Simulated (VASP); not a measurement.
Here is a VASP 6.6.1 calculation.

Contents of INCAR:

```
PREC = Accurate ; ENCUT = 600
EDIFF = 1E-8 ; ISMEAR = -1
SIGMA = 0.05 ; LREAL = F
LASPH = T ; NELM = 100
ALGO = Normal ; ISIF = 3
LWAVE = F ; LCHARG = F
GGA = CA ; NBANDS = 25
IBRION = 6 ; NFREE = 2
POTIM = 0.015 ; NSW = 1
```

The input KPOINTS:

```
Automatic mesh
0
Gamma
  7 7 4
```

POSCAR

```
CuO
1.0
    2.3418500000     -1.7113000000      0.0000000000
    2.3418500000      1.7113000000      0.0000000000
   -0.8500274268      0.0000000000      5.0578693947
Cu O
2 2
Direct
    0.5000000000      0.0000000000      0.5000000000
    0.0000000000      0.5000000000      0.0000000000
    0.4184000000      0.5816000000      0.7500000000
    0.5816000000      0.4184000000      0.2500000000
```

Potentials or basis: VASP PAW LDA potentials, release 64 (Cu, O).

Launch:

```bash
$ cat potpaw_LDA.64/Cu/POTCAR potpaw_LDA.64/O/POTCAR > POTCAR
$ mpirun -np 1 vasp_std > vasp.out
```

Question: What does it give for the Voigt bulk modulus?

Answer: 146 GPa.

Question: What does it give for the highest phonon frequency at Γ, LO-TO splitting left out?

Answer: 473 cm⁻¹.

Elastic tensor in Voigt notation (GPa, in the Cartesian axes of the cell as first typed):
```
238 126 142   0 -31   0
126  89  85   0 -31   0
142  85 282   0 -62   0
  0   0   0  18   0  -5
-31 -31 -62   0  45   0
  0   0   0  -5   0  57
```

Pressure term: the pressures along x, y and z are −9.8, −5.4 and −11.6 GPa, with shear stresses of up to 0.28 GPa, from OUTCAR's first "in kB" line. With IBRION = 6, VASP's tables follow a convention in which the nine constants of the upper-left block (C11, C12, …, C33) lack the cell's pressure, while stability, moduli and sound speeds follow from the slopes of stress against strain, which include it. So each of those nine had the mean of the pressures along its two axes added, and the others, such as C44, are unchanged. For a stress that isn't hydrostatic this is approximate, and the constants may still be off by about 6.3 GPa. That makes C11 238 GPa in place of 248, and the Voigt bulk modulus 146 GPa in place of 155.

Caveat: the cell is under stress, which shifts elastic constants.

Timing: the LDA elastic-constant run behind this (4 atoms in its input) needed 42 min on one MPI rank of virtual AMD Turin. The host was shared with other jobs.
